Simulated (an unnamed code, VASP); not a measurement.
# Ga3P2: VASP beside the unnamed code

```
Ga P
1.0
     3.98476    0.00000    0.00000
    -1.99238    3.45091    0.00000
     0.00000    0.00000    6.19965
Ga P
3 2
Direct
  0.00000 0.00000 0.00000
  0.33333 0.66667 0.64500
  0.66667 0.33333 0.35500
  0.33333 0.66667 0.24500
  0.66667 0.33333 0.75500
```

Alike in both runs: task relaxation of cell and atoms; functional PBE; k mesh 6 × 6 × 4; occupations gaussian, width 0.1 eV; no spin polarisation.

```csv
,VASP,unnamed code
version,VASP 6.6.1,unnamed code
potentials or method,"VASP PAW PBE potentials, release 64 (Ga_d, P)","scalar-relativistic, plane waves, PAW"
plane-wave cutoff (eV),600,420
valence electrons in the cell,49,49
```

|  | VASP | unnamed code | unnamed code less VASP |
| --- | --- | --- | --- |
| gap on the k mesh at the Fermi level, each at its own relaxed structure (eV) | none | none | - |
| relaxed volume (Å³/atom) | 20.06 | 19.99 | -0.074 |
| relaxed length of the cell vector where the two differ most in proportion (Å) | 6.650 | 6.636 | -0.0137 |

A gap of «none» marks a metal or a gap that the smearing closes.

Noted on VASP's run: the volume moved by over 15 %.

Run times:

- unnamed code: 18 s of wall time on 1 thread of an Intel Xeon 6975P-C (Granite Rapids), started by `dft run input.yaml --threads 1 --pin off --max-ram 2560MiB --backend cpu --events-out ev --progress --plain --runs-dir out`.

Each time is that of a single run on a shared host, so it is rough. The unnamed code's time covers its whole relaxation, of 5 steps. The unnamed code was a development build.
